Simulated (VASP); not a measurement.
Runs of VASP 6.6.1 on ZrN. The structure is that of space group Fm-3m (No. 225), or close to it. The cells are those of the table. 

```tsv
cell	gap on the mesh (eV)	pressure (GPa)
a = 3.164 Å, angles 60.0°, 2 atoms	none	24.0
a = 3.117 Å, angles 60.0°, 2 atoms	none	40.9
a = 3.253 Å, angles 60.0°, 2 atoms	none	(a)
a = 3.378 Å, angles 60.0°, 2 atoms	none	(b)
a = 3.337 Å, angles 60.0°, 2 atoms	none	-16.7
```

Alike in all rows: task single point; level PBE; potentials or basis VASP PAW PBE potentials, release 64 (Zr_sv, N); no spin polarisation; k mesh 11 × 11 × 11; cutoff (eV) 600; smearing gaussian 0.1 eV.

Fill in the values left out.

(a) -0.7; (b) -22.5.

Caveats: an odd number of electrons without spin polarisation forces a metal; a magnetic or distorted state may lie lower; the cell stands under pressure (at least some runs); the cell stands under tension (at least some runs).

A k mesh can miss the band edges, and the runs leave out spin-orbit coupling on Zr.

A gap of «none» marks levels without a gap at the run's occupations.

Cost: 5 timed runs behind this (PBE single point; inputs of 2 atoms) needed 23 to 28 s of wall time each (median 24 s), on one MPI rank of Intel Xeon Platinum 8259CL (Skylake/Cascade Lake). Launch command: `mpirun -np 1 vasp_std > vasp.out`. The hosts were shared with other jobs, which can slow a run.
